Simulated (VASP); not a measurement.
# Si12N16O (a cell with a defect) in VASP: notebook

Si12N16O (a cell with a defect) is run at these levels: PBE; tasks: single point.

All numbers are computed with VASP 6.6.1; they aren't measurements. Logs are shortened: lines on timing, memory, paths and dates and some standing lists are left out, and cuts for length are marked.

## 1. The cell of the first run

The cell holds a defect, 29 atoms: a = 7.663 Å, b = 7.663 Å, c = 5.852 Å, α = 90.00°, β = 90.00°, γ = 120.00°.

## 2. Single point, PBE

File INCAR:

```
SYSTEM = Si12N16O
PREC     = Accurate       ! precision mode
ENCUT    = 520            ! plane-wave cutoff, eV
EDIFF    = 1E-7           ! SCF threshold, eV
ISMEAR   = -1             ! smearing method
SIGMA    = 0.01           ! smearing width, eV
LREAL    = Auto         
LASPH    = .True.         ! aspherical terms in the spheres
NELM     = 100            ! most SCF steps
ALGO     = Normal         ! electronic algorithm
ISIF     = 2              ! what is computed and relaxed
LWAVE    = .False.        ! write WAVECAR
LCHARG   = .False.        ! write CHGCAR
GGA      = PE             ! functional
NBANDS   = 87             ! bands
NELECT   = 136.0
```

File KPOINTS:

```
Automatic mesh
0
Gamma
  1 1 1
  0.25 0.25 0.25
```

File POSCAR:

```
Si12N16O
1.0
    7.6633883341      0.0000000029      0.0000000000
   -3.8316941696      6.6366889750      0.0000000000
    0.0000000000      0.0000000000      5.8522780000
Si N O
12 16 1
Direct
    0.2368674535      0.8352000624      0.3825350521
    0.4194835260      0.2457029172      0.1287077863
    0.8524931392      0.6448681931      0.0973933783
    0.1727948366      0.4080635752      0.3734096618
    0.5907847845      0.7685094769      0.3745228370
    0.7621860791      0.1838037456      0.1245891138
    0.1954673888      0.8412289687      0.8935914874
    0.3996437015      0.2343826348      0.6286651612
    0.8222973874      0.5835735818      0.6112681066
    0.1712215400      0.4208953043      0.8754457833
    0.5841681497      0.7714866664      0.8749877213
    0.7675082210      0.1741254329      0.6238543850
    0.3310225034      0.6692523972      0.3835438765
    0.6776510153      0.3553635858      0.1255361290
    0.9723699544      0.6738834754      0.3680423683
    0.3463856559      0.9877999197      0.1432791126
    0.6466969540      0.6894167929      0.1235790147
    0.3318965173      0.3076511009      0.3764673814
    0.0291263302      0.3312219053      0.1267277309
    0.7043143753      0.0314322190      0.3740755130
    0.3277542907      0.6800019567      0.8760380863
    0.6564538550      0.3245539938      0.6131974605
    0.9645598655      0.6045909962      0.8441090434
    0.2887519235      0.9750885944      0.6335614224
    0.6697816290      0.7001612244      0.6253500628
    0.3318838975      0.3108024791      0.8787573711
    0.0302369658      0.3227170087      0.6208223485
    0.7017049854      0.0352790079      0.8741471253
    0.0148168898     -0.1044401111      0.0076824185
```

Potentials or basis: VASP PAW PBE potentials, release 64 (Si, N, O).

Run with:

```console
cat potpaw_PBE.64/Si/POTCAR potpaw_PBE.64/N/POTCAR potpaw_PBE.64/O/POTCAR > POTCAR
mpirun -np 1 vasp_std > vasp.out
```

OUTCAR:

```text
SYSTEM = Si12N16O
   PREC = Accurate
   ENCUT = 520
   EDIFF = 1E-7
   ISMEAR = -1
   LREAL = Auto
   LASPH = .True.
   NELM = 100
   ISIF = 2
   GGA = PE
   NELECT = 136.0

 ion  position               nearest neighbor table
   1  0.237  0.835  0.383-  24 1.74  16 1.75  13 1.75  15 1.77   7 2.88   5 3.00   7 3.01   8 3.03
                             3 3.05   4 3.06   9 3.08   2 3.11
   2  0.419  0.246  0.129-  14 1.72  18 1.76  16 1.77  26 1.78   6 2.89   8 2.93   8 2.93   7 3.02
                             4 3.09   1 3.11
   3  0.852  0.645  0.097-  29 1.77  17 1.78  15 1.79  23 1.82  14 1.94   7 2.58   9 2.87  11 2.98
                             9 3.03   1 3.05   5 3.07
   4  0.173  0.408  0.373-  19 1.73  27 1.73  18 1.74  13 1.75  10 2.92  10 2.94   5 3.01   8 3.06
                             1 3.06  12 3.07   2 3.09   6 3.09
   5  0.591  0.769  0.375-  17 1.72  13 1.74  20 1.75  25 1.76  11 2.92  11 2.93   1 3.00   4 3.01
                            12 3.07   3 3.07   9 3.10   6 3.13
   6  0.762  0.184  0.125-  14 1.73  28 1.77  19 1.77  20 1.78   2 2.89  12 2.92  12 2.93  10 3.09
                             4 3.09  11 3.11   5 3.13
   7  0.195  0.841  0.894-  29 1.76  24 1.77  23 1.82  16 1.85  21 1.95   3 2.58   1 2.88   1 3.01
                             2 3.02   9 3.03   8 3.04  10 3.13
   8  0.400  0.234  0.629-  24 1.73  22 1.73  18 1.75  26 1.75   2 2.93   2 2.93   9 3.00   1 3.03
                             7 3.04   4 3.06  12 3.08  10 3.11
   9  0.822  0.584  0.611-  23 1.70  15 1.74  22 1.74  25 1.79   3 2.87  12 2.95   8 3.00   7 3.03
[... 8 lines left out ...]
  14  0.678  0.355  0.126-   2 1.72   6 1.73   3 1.94
  15  0.972  0.674  0.368-   9 1.74   1 1.77   3 1.79
  16  0.346  0.988  0.143-   1 1.75   2 1.77   7 1.85
  17  0.647  0.689  0.124-   5 1.72  11 1.74   3 1.78
  18  0.332  0.308  0.376-   4 1.74   8 1.75   2 1.76
[... 8 lines left out ...]
  27  0.030  0.323  0.621-   4 1.73  12 1.75  10 1.77
  28  0.702  0.035  0.874-  12 1.73  11 1.75   6 1.77
  29  0.015  0.896  0.008-   7 1.76   3 1.77

  LATTYP: Found a hexagonal cell.
 ALAT       =     7.6633883341
 C/A-ratio  =     0.7636671593

  Lattice vectors:

 A1 = (   7.6633883341,   0.0000000029,   0.0000000000)
 A2 = (  -3.8316941696,   6.6366889750,   0.0000000000)
 A3 = (   0.0000000000,   0.0000000000,   5.8522780000)

Analysis of symmetry for initial positions (statically):
=====================================================================
 Subroutine PRICEL returns:
 Original cell was already a primitive cell.

 Routine SETGRP: Setting up the symmetry group for a
 hexagonal supercell.

 Subroutine GETGRP returns: Found  1 space group operations
 (whereof  1 operations were pure point group operations)
 out of a pool of 24 trial point group operations.

The static configuration has the point symmetry C_1 .

Analysis of symmetry for dynamics (positions and initial velocities):
=====================================================================
 Subroutine PRICEL returns:
 Original cell was already a primitive cell.

 Routine SETGRP: Setting up the symmetry group for a
 hexagonal supercell.

 Subroutine GETGRP returns: Found  1 space group operations
 (whereof  1 operations were pure point group operations)
 out of a pool of 24 trial point group operations.

The dynamic configuration has the point symmetry C_1 .

 Subroutine INISYM returns: Found  1 space group operations
 (whereof  1 operations are pure point group operations),
 and found     1 'primitive' translations

----------------------------------------------------------------------------------------

                                     Primitive cell

  volume of cell :     297.6441

  direct lattice vectors                    reciprocal lattice vectors
     7.663388334  0.000000003  0.000000000     0.130490581  0.075338772  0.000000000
    -3.831694170  6.636688975  0.000000000    -0.000000000  0.150677545  0.000000000
     0.000000000  0.000000000  5.852278000     0.000000000  0.000000000  0.170873632

  length of vectors
     7.663388334  7.663388334  5.852278000     0.150677545  0.150677545  0.170873632

  position of ions in fractional coordinates (direct lattice)
     0.236867453  0.835200062  0.382535052
     0.419483526  0.245702917  0.128707786
     0.852493139  0.644868193  0.097393378
     0.172794837  0.408063575  0.373409662
     0.590784785  0.768509477  0.374522837
     0.762186079  0.183803746  0.124589114
[... 21 lines left out ...]
     0.701704985  0.035279008  0.874147125
     0.014816890  0.895559889  0.007682419

  ion indices of the primitive-cell ions
   primitive index   ion index
                 1           1
                 2           2
                 3           3
                 4           4
                 5           5
                 6           6
[... 21 lines left out ...]
                28          28
                29          29

----------------------------------------------------------------------------------------

 KPOINTS: Automatic mesh

Automatic generation of k-mesh.
 Grid dimensions read from file:
 generate k-points for:    1    1    1

 Generating k-lattice:

  Cartesian coordinates                     Fractional coordinates (reciprocal lattice)
     0.130490581  0.075338772  0.000000000     1.000000000  0.000000000  0.000000000
    -0.000000000  0.150677545  0.000000000     0.000000000  1.000000000  0.000000000
     0.000000000  0.000000000  0.170873632     0.000000000  0.000000000  1.000000000

  Length of vectors
     0.150677545  0.150677545  0.170873632

  Shift w.r.t. Gamma in fractional coordinates (k-lattice)
     0.250000000  0.250000000  0.250000000

 Subroutine IBZKPT returns following result:
 ===========================================

 Found      6 irreducible k-points:

 Following reciprocal coordinates:
            Coordinates               Weight
  0.250000  0.250000  0.250000      2.000000
 -0.250000  0.500000  0.250000      2.000000
  0.500000  0.250000  0.250000      2.000000
 -0.250000 -0.250000  0.250000      2.000000
  0.250000  0.500000  0.250000      2.000000
  0.500000 -0.250000  0.250000      2.000000
   k-points           NKPTS =      6   k-points in BZ     NKDIM =      6   number of bands    NBANDS=     87
   number of dos      NEDOS =    301   number of ions     NIONS =     29
   total plane-waves  NPLWV = 172800
   dimension x,y,z NGX =    60 NGY =   60 NGZ =   48
   dimension x,y,z NGXF=   120 NGYF=  120 NGZF=   96
   ions per type =              12  16   1
   NGX,Y,Z   is equivalent  to a cutoff of  13.02, 13.02, 13.64 a.u.
   NGXF,Y,Z  is equivalent  to a cutoff of  26.03, 26.03, 27.27 a.u.
 SYSTEM =  Si12N16O
   PREC   = accura    normal or accurate (medium, high low for compatibility)
   ISTART =      0    job   : 0-new  1-cont  2-samecut
   ICHARG =      2    charge: 1-file 2-atom 10-const
   ISPIN  =      1    spin polarized calculation?
   LNONCOLLINEAR =      F non collinear calculations
   LSORBIT =      F    spin-orbit coupling
   LASPH  =      T    aspherical Exc in radial PAW
   ENCUT  =  520.0 eV  38.22 Ry    6.18 a.u.  14.25 14.25 10.88*2*pi/ulx,y,z
   NELM   =    100;   NELMIN=  2; NELMDL= -5     # of ELM steps
   EDIFF  = 0.1E-06   stopping-criterion for ELM
   LREAL  =      T    real-space projection
   EDIFFG = 0.1E-05   stopping-criterion for IOM
   NSW    =      0    number of steps for IOM
   IBRION =     -1    ionic relax: 0-MD 1-quasi-New 2-CG
   NFREE  =      0    steps in history (QN), initial steepest desc. (CG)
   ISIF   =      2    stress and relaxation
   ISYM   =      2    0-nonsym 1-usesym 2-fastsym
   POTIM  = 0.5000    time-step for ionic-motion
   TEBEG  =    0.0;   TEEND  =   0.0 temperature during run
   PSTRESS=    0.0 pullay stress
   NELECT =     136.0000    total number of electrons
   NUPDOWN=      -1.0000    fix difference up-down
   EMIN   =  10.00;   EMAX   =-10.00  energy-range for DOS
   EFERMI =   0.00;   METHOD = LEGACY
   ISMEAR =    -1;   SIGMA  =   0.01  broadening in eV -4-tet -1-fermi 0-gaus
   EFERMI_NEDOS =   21; number of points for ismear=-14 and -15
   IALGO  =     38    algorithm
   IMIX   =      4    mixing-type and parameters
     AMIX     =   0.40;   BMIX     =  1.00
     AMIX_MAG =   1.60;   BMIX_MAG =  1.00
  volume/ion in A,a.u.               =      10.26        69.26
  Fermi-wavevector in a.u.,A,eV,Ry     =   1.260923  2.382800 21.632283  1.589928
  Thomas-Fermi vector in A             =   2.394409
   LORBIT       =      0    0 simple, 1 ext, 2 COOP (PROOUT), +10 PAW based schemes
   GGA     = PE    functional components
   LHFCALC =     F    Hartree Fock is set to
   AEXX    =    0.0000 exact exchange contribution
   IVDW    =     0    specifies the selected vdW correction
   LEPSILON=     F    determine dielectric tensor
   LRPA    =     F    only Hartree local field effects (RPA)
 non-spin polarized calculation
  energy-cutoff  :      520.00
  volume of cell :      297.64
 maximum number of plane-waves:      8005
 NGX is ok and might be reduce to    60
   NGX = 29   NGY = 29   NGZ = 21

 number of electron     135.9999996 magnetization

 Free energy of the ion-electron system (eV)
  ---------------------------------------------------
  ext. energy  EPLUGINS =         0.00000000
  ---------------------------------------------------
  free energy    TOTEN  =      -217.07946056 eV

  energy without entropy =     -217.07946056  energy(sigma->0) =     -217.07946056

 E-fermi :   7.5301     XC(G=0): -11.0217

 val. band max:        7.2653803628   @ k =   0.5000   0.2500   0.2500
 cond. band min:      11.1686562874   @ k =   0.2500   0.2500   0.2500
 fundamental gap:      3.9032759246
 Fermi energy:         7.5301391327

 k-point     1 :       0.2500    0.2500    0.2500
  band No.  band energies     occupation
      1     -11.5918      2.00000
      2     -10.7584      2.00000
      3     -10.4036      2.00000
      4      -9.8556      2.00000
      5      -9.5234      2.00000
      6      -9.1904      2.00000
[... 487 lines left out ...]
     79      12.9829      0.00000
     80      13.1275      0.00000
 [bands above 80 left out]

------------------------ aborting loop because EDIFF is reached ----------------------------------------

  FORCE on cell =-STRESS in cart. coord.  units (eV):
  Direction    XX          YY          ZZ          XY          YZ          ZX
  --------------------------------------------------------------------------------------
  -------------------------------------------------------------------------------------
  Total       21.9610117     22.1320849     21.6830314      4.8057180      3.0092296      2.4872268
  in kB      118.2131196    119.1339832    116.7167900     25.8685224     16.1982708     13.3884014
  external PRESSURE =     118.0212976 kB  Pullay stress =       0.0000000 kB

 VOLUME and BASIS-vectors are now :
 -----------------------------------------------------------------------------
  energy-cutoff  :      520.00
  volume of cell :      297.64
      direct lattice vectors                 reciprocal lattice vectors
     7.663388334  0.000000003  0.000000000     0.130490581  0.075338772  0.000000000
    -3.831694170  6.636688975  0.000000000    -0.000000000  0.150677545  0.000000000
     0.000000000  0.000000000  5.852278000     0.000000000  0.000000000  0.170873632

 POSITION                                       TOTAL-FORCE (eV/Angst)
 -----------------------------------------------------------------------------------
     -1.38502      5.54296      2.23870        -0.118276     -0.122941     -0.006561
      2.27321      1.63065      0.75323        -0.052313      0.094436     -0.001882
      4.06205      4.27979      0.56997         0.055133     -0.095463     -0.021662
     -0.23938      2.70819      2.18530        -0.026421      0.008670      0.014866
      1.58272      5.10036      2.19181         0.035674     -0.089366      0.020287
      5.13665      1.21985      0.72913         0.105992      0.072639     -0.052160
[... 21 lines left out ...]
      5.24226      0.23414      5.11575        -0.052631      0.068031      0.040486
     -3.31796      5.94355      0.04496        -0.089008      0.124732     -0.050062
 -----------------------------------------------------------------------------------
    total drift:                               -0.002452     -0.014738     -0.004816

  FREE ENERGIE OF THE ION-ELECTRON SYSTEM (eV)
  ---------------------------------------------------
  free  energy   TOTEN  =      -217.0794605610 eV

  energy  without entropy=     -217.0794605610  energy(sigma->0) =     -217.07946056
```

It took 9.7 min on 1 thread of Intel Xeon 8259CL, shared host; peak memory 0.46 GiB.

What came out:

| Item | Value |
| --- | --- |
| Free energy | -217.0795 eV |
| Largest force | 0.176 eV/Å |

Forces in eV/Å, atoms in the order of the input:
```
Si  -0.118 -0.123 -0.007
Si  -0.052  0.094 -0.002
Si   0.055 -0.095 -0.022
Si  -0.026  0.009  0.015
Si   0.036 -0.089  0.020
Si   0.106  0.073 -0.052
Si   0.043 -0.171 -0.008
Si  -0.018  0.106 -0.035
Si   0.018 -0.044 -0.012
Si  -0.072 -0.025 -0.008
Si   0.063 -0.050  0.015
Si   0.103  0.093 -0.025
N   -0.013  0.004  0.051
N    0.022  0.030 -0.099
N    0.106  0.106  0.004
N    0.012 -0.046 -0.052
N   -0.013 -0.011  0.038
N    0.017 -0.043 -0.005
N   -0.078 -0.093  0.034
N   -0.014  0.082  0.050
N   -0.085  0.030  0.090
N    0.005  0.028 -0.097
N    0.108  0.088  0.075
N    0.005 -0.107  0.025
N   -0.063  0.037  0.016
N    0.046  0.007 -0.036
N   -0.051 -0.084  0.035
N   -0.053  0.068  0.040
O   -0.089  0.125 -0.050
```

Caveat: the cell carries a net charge on a neutralising background, which shifts energy and pressure; the cell is charged against a uniform background, so pressure and absolute levels hang on convention.

## 3. Single point, PBE

File INCAR:

```
PREC = Accurate
ENCUT = 520
EDIFF = 1E-7
ISMEAR = -1
SIGMA = 0.01
LREAL = Auto
LASPH = T
NELM = 80
ALGO = Normal
ISIF = 2
LWAVE = F
LCHARG = F
GGA = PE
NELECT = 136.0
NBANDS = 87
```

KPOINTS is that of step 2.

File POSCAR:

```
Si12N16O
1.0
    7.6633883300      0.0000000000      0.0000000000
   -3.8316941700      6.6366889800      0.0000000000
    0.0000000000      0.0000000000      5.8522780000
Si N O
12 16 1
Direct
    0.2354396371      0.8347320187      0.3782753977
    0.4071589423      0.2345346804      0.1256216102
    0.8349788094      0.5981977181      0.1335030060
    0.1746560857      0.4068295934      0.3734660147
    0.5849291372      0.7612265468      0.3611346239
    0.7678359365      0.1770301152      0.1268137772
    0.2469840877      0.8273216268      0.8775458356
    0.4205131461      0.2502959108      0.6274974272
    0.8401342250      0.6445172102      0.6443020549
    0.1842345574      0.4218382523      0.8741070654
    0.6449434778      0.7920574708      0.8457684975
    0.7707850600      0.1867419258      0.6277982365
    0.3264237117      0.6684415134      0.3580589184
    0.6685148815      0.3376881218      0.1385461547
    0.9746791218      0.6840330016      0.3849644856
    0.3068251125      0.9754841645      0.1265132211
    0.6758524117      0.7024856932      0.1173339354
    0.3205359478      0.2906666839      0.3727506269
    0.0320553593      0.3287540447      0.1240441233
    0.7013679707      0.0302187101      0.3775192017
    0.3561691944      0.6782273463      0.8699097779
    0.6794400338      0.3520056518      0.6328831521
    0.9870164703      0.6427762927      0.8939768946
    0.3119898073      0.9797065622      0.6281909169
    0.6039081342      0.6368533230      0.5940097122
    0.3297702092      0.3014394957      0.8788712481
    0.0357625677      0.3361955632      0.6241873722
    0.6888016598      0.0416372087      0.8757948019
   -0.1045236375     -0.1173338543     -0.2479006399
```

Potentials or basis: VASP PAW PBE potentials, release 64 (Si, N, O).

Run with:

```console
cat potpaw_PBE.64/Si/POTCAR potpaw_PBE.64/N/POTCAR potpaw_PBE.64/O/POTCAR > POTCAR
mpirun -np 1 vasp_std > vasp.out
```

It took 11 min on 1 thread of Intel Xeon 8259CL, shared host; peak memory 0.47 GiB.

The run converged. Its results:

| Item | Value |
| --- | --- |
| Free energy | -217.0818 eV |
| Largest force | 0.171 eV/Å |

Forces in eV/Å, atoms in the order of the input:
```
Si  -0.094 -0.128  0.002
Si  -0.012  0.097 -0.030
Si   0.004 -0.010  0.040
Si  -0.035  0.019  0.030
Si   0.023 -0.090  0.027
Si   0.073  0.093 -0.026
Si  -0.103 -0.107  0.059
Si  -0.033  0.070 -0.026
Si   0.104 -0.037 -0.033
Si  -0.008 -0.001 -0.018
Si   0.004 -0.082  0.049
Si   0.122  0.088 -0.050
N   -0.058  0.020  0.067
N   -0.008 -0.009 -0.042
N    0.084  0.102 -0.037
N    0.039 -0.048 -0.042
N   -0.014 -0.007  0.000
N    0.032  0.010 -0.026
N   -0.090 -0.097  0.028
N   -0.052  0.057  0.007
N   -0.037 -0.021  0.083
N    0.018 -0.013 -0.090
N    0.120  0.099 -0.072
N    0.019 -0.095 -0.023
N   -0.056  0.048 -0.034
N    0.019 -0.013  0.015
N   -0.050 -0.084  0.051
N   -0.013  0.118  0.050
O    0.001  0.021  0.040
```

Levels at points of the mesh, in eV from the Fermi level:
```
           k point  band 65  band 66  band 67  band 68  band 69  band 70  band 71  band 72
(0.25, 0.25, 0.25)    -1.29    -1.11    -0.93    -0.35     3.85     4.19     4.26     4.57
```

Caveat: the cell carries a net charge on a neutralising background, which shifts energy and pressure; the cell is charged against a uniform background, so pressure and absolute levels hang on convention.

(Continued in part 2 of 2.)
